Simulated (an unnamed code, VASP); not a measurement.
# Mo3H in VASP and in the unnamed code

```xyz
4
Lattice="4.2915 0.0000 0.0000 -2.1458 3.7166 0.0000 0.0000 0.0000 3.8822" Properties=species:S:1:pos:R:3 pbc="T T T"
H     0.0000    0.0000    2.2070
Mo    2.1458    0.0000    3.5136
Mo   -1.0729    1.8583    3.5136
Mo    1.0729    1.8583    3.5136
```

Alike in both runs: task relaxation of cell and atoms; functional PBE; k mesh 5 × 5 × 5; occupations gaussian, width 0.2 eV; no spin polarisation.

```csv
,VASP,unnamed code
version,VASP 6.6.1,unnamed code
potentials or method,"VASP PAW PBE potentials, release 64 (H, Mo_sv)","scalar-relativistic, plane waves, PAW"
plane-wave cutoff (eV),600,420
valence electrons in the cell,43,43
```

|  | VASP | unnamed code | unnamed code less VASP |
| --- | --- | --- | --- |
| gap on the k mesh at the Fermi level, each at its own relaxed structure (eV) | none | none | - |
| relaxed volume (Å³/atom) | 15.00 | 14.98 | -0.018 |
| relaxed length of the cell vector where the two differ most in proportion (Å) | 2.587 | 2.583 | -0.0031 |

A gap of «none» marks a metal or a gap that the smearing closes.

Cost of the runs:

|  | VASP | unnamed code |
| --- | --- | --- |
| wall time | not given | 41 s |
| run on | 1 core | 1 thread |
| processor | Intel Xeon 6975P-C (Granite Rapids) | Arm Neoverse V2 |
| launch command | `mpirun -np 1 vasp_std > vasp.out` | `dft run input.yaml --threads 1 --pin off --max-ram 2560MiB --backend cpu --events-out ev --progress --plain --runs-dir out` |

Each time is that of a single run on a host shared with other jobs, which can slow it. The unnamed code's time covers its whole relaxation, of 16 steps. The unnamed code was a development build.
